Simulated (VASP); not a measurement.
# CmSb: relaxation of shape and atoms at fixed volume with PBEsol

CmSb:

```
Cm Sb
1.0
     2.23729   -5.91211    0.00000
     2.23729    5.91211    0.00000
     0.00000    0.00000    4.40906
Cm Sb
2 2
Direct
  0.85475 0.14525 0.25000
  0.14525 0.85475 0.75000
  0.56400 0.43600 0.25000
  0.43600 0.56400 0.75000
```

```
Program                : VASP 6.6.1
Task                   : relaxation of shape and atoms at fixed volume
Functional             : PBEsol
Potentials or basis    : VASP PAW PBE potentials, release 64 (Cm, Sb)
Cutoff                 : 600 eV
k mesh                 : 4 × 4 × 4
Occupations            : gaussian, width 0.05 eV
Spin                   : collinear spin
Starting moments       : [7.42, 7.42, 0.0, 0.0] μB
Dipole correction      : no
Further INCAR settings : ALGO = Normal; EDIFF = 1e-06; IBRION = 2; EDIFFG = -0.04; NSW = 60; ISIF = 4
```

```
Energy gained by relaxing                             : 508.9 meV/atom
Ionic steps                                           : 14
Pressure after relaxing                               : -2.6 GPa
Largest force after relaxing                          : 0.022 eV/Å
Band gap on the k mesh                                : zero (filled and empty bands overlap)
Net moment                                            : 13.97 μB per cell
Site moments                                          : Cm +6.74; Sb -0.09 μB
Valence electrons inside the program's atomic spheres : Cm 16.11; Sb 2.52
```

Forces on the atoms (eV/Å):
```
Cm   0.000  0.022  0.000
Cm   0.000 -0.022  0.000
Sb   0.000 -0.002  0.000
Sb   0.000  0.002  0.000
```

Stress tensor (GPa, compression positive):
```
-2.59  0.00  0.00
 0.00 -2.49  0.00
 0.00  0.00 -2.74
```

The path:
| step | energy change (eV) | largest force (eV/Å) | pressure (GPa) | volume (Å³) |
| --- | --- | --- | --- | --- |
| 1 | 0.0000 | 3.6955 | -0.29 | 116.64 |
| 2 | -1.2897 | 1.6096 | -3.24 | 116.64 |
| 3 | -1.5881 | 0.7708 | -3.18 | 116.64 |
| 4 | -1.5993 | 0.8802 | -3.06 | 116.64 |
| 5 | -1.5998 | 0.9143 | -3.00 | 116.64 |
| 6 | -1.7212 | 0.7671 | -2.98 | 116.64 |
| 7 | -1.9627 | 0.3726 | -3.01 | 116.64 |
| 8 | -1.6706 | 1.4000 | -2.52 | 116.64 |
| 9 | -1.9935 | 0.3616 | -2.97 | 116.64 |
| 10 | -1.9946 | 0.3615 | -2.96 | 116.64 |
| 11 | -2.0313 | 0.1506 | -2.68 | 116.64 |
| 12 | -2.0337 | 0.0822 | -2.59 | 116.64 |
| 13 | -2.0351 | 0.0334 | -2.62 | 116.64 |
| 14 | -2.0355 | 0.0219 | -2.61 | 116.64 |

Final structure:
```
Cm Sb
1.0
     2.08626   -5.87559    0.00000
     2.08626    5.87559    0.00000
     0.00000    0.00000    4.75762
Cm Sb
2 2
Cartesian
  2.0863 -4.4594 1.1894
  2.0863 4.4594 3.5682
  2.0863 -1.3374 1.1894
  2.0863 1.3374 3.5682
```

Levels at points of the mesh, in eV from the Fermi level:
Spin up:
| k point | band 27 | band 28 | band 29 | band 30 | band 31 | band 32 | band 33 | band 34 |
| --- | --- | --- | --- | --- | --- | --- | --- | --- |
| (0.00, 0.00, 0.00) | -1.26 | -0.50 | -0.32 | -0.19 | 0.02 | 1.15 | 1.56 | 2.54 |
| (0.50, 0.00, 0.00) | -2.65 | -2.55 | -1.87 | 0.03 | 0.76 | 1.33 | 2.49 | 3.26 |
| (0.50, 0.50, 0.00) | -1.44 | -1.01 | -0.48 | -0.11 | 0.44 | 1.15 | 1.34 | 1.50 |
| (0.00, 0.00, 0.50) | -2.03 | -2.03 | -1.86 | -1.86 | 1.16 | 1.16 | 2.42 | 2.42 |
| (0.50, 0.00, 0.50) | -1.88 | -1.88 | -1.51 | -1.51 | 1.36 | 1.36 | 2.02 | 2.02 |
| (0.50, 0.50, 0.50) | -1.49 | -1.49 | -1.37 | -1.37 | 1.38 | 1.38 | 2.19 | 2.19 |
Spin down:
| k point | band 12 | band 13 | band 14 | band 15 | band 16 | band 17 | band 18 | band 19 | band 20 | band 21 |
| --- | --- | --- | --- | --- | --- | --- | --- | --- | --- | --- |
| (0.00, 0.00, 0.00) | -1.81 | -0.94 | -0.84 | -0.67 | -0.38 | 0.27 | 0.48 | 0.51 | 0.72 | 0.82 |
| (0.50, 0.00, 0.00) | -3.70 | -3.03 | -2.85 | -1.60 | -0.21 | 0.57 | 0.65 | 0.67 | 0.72 | 0.74 |
| (0.50, 0.50, 0.00) | -2.42 | -1.82 | -0.85 | -0.78 | -0.44 | -0.21 | 0.61 | 0.65 | 0.76 | 0.83 |
| (0.00, 0.00, 0.50) | -3.59 | -1.77 | -1.77 | -1.54 | -1.54 | 0.56 | 0.56 | 0.76 | 0.76 | 0.78 |
| (0.50, 0.00, 0.50) | -2.79 | -2.17 | -2.17 | -1.16 | -1.16 | 0.52 | 0.52 | 0.70 | 0.70 | 0.78 |
| (0.50, 0.50, 0.50) | -4.85 | -1.34 | -1.34 | -1.09 | -1.09 | 0.58 | 0.58 | 0.77 | 0.77 | 0.81 |

Run time: 32 min on 1 thread of Intel(R) Xeon(R) 6975P-C (Granite Rapids), on a shared host, peak memory 0.5 GiB.

Caveat: the k points lie up to 0.40 Å⁻¹ apart in the final cell; the magnetic or orbital state may not be the lowest; the PAW data sets were made with another functional, which shifts forces and pressure a little; spin-orbit coupling is left out, which moves the levels of the heavy elements.
